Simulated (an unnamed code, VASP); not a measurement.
# One calculation of Rh, two programs

```
CELL_PARAMETERS angstrom
2.64611 0.00000 0.00000
-1.32305 2.29160 0.00000
0.00000 0.00000 8.64892
ATOMIC_POSITIONS crystal
Rh 0.00000 0.00000 0.00000
Rh 0.33333 0.66667 0.25000
Rh 0.00000 0.00000 0.50000
Rh 0.66667 0.33333 0.75000
```

Alike in both runs: task single point; functional r2SCAN; k mesh 10 × 10 × 3; no spin polarisation.

|  | VASP | unnamed code |
| --- | --- | --- |
| version | VASP 6.6.1 | unnamed code |
| potentials or method | VASP PAW PBE potentials, release 64 (Rh_sv_GW), cutoff 680 eV | plane waves, PAW |
| occupations | methfessel-paxton of order 1, width 0.1 eV | methfessel-paxton of order 1 |
| valence electrons in the cell | 68 | 68 |

```tsv
	VASP	unnamed code	unnamed code less VASP
pressure (GPa)	14.5	14.6	+0.10
traceless stress, the component that is largest in VASP (GPa)	0.56	0.60	+0.035
```

VASP's potentials were made for PBE, not for r2SCAN. The unnamed code's warnings: structure snapped to symmetry.

How long it took:

|  | VASP | unnamed code |
| --- | --- | --- |
| wall time | not given | 8.2 s |
| run on | 1 core | 1 thread |
| processor | Intel Xeon Platinum 8259CL (Skylake/Cascade Lake) | Arm Neoverse V2 |
| launch command | `mpirun -np 1 vasp_std > vasp.out` | not recorded |

Each run was timed once on a shared host, so it is rough. A time includes anything else that the run computed. The unnamed code was a development build.
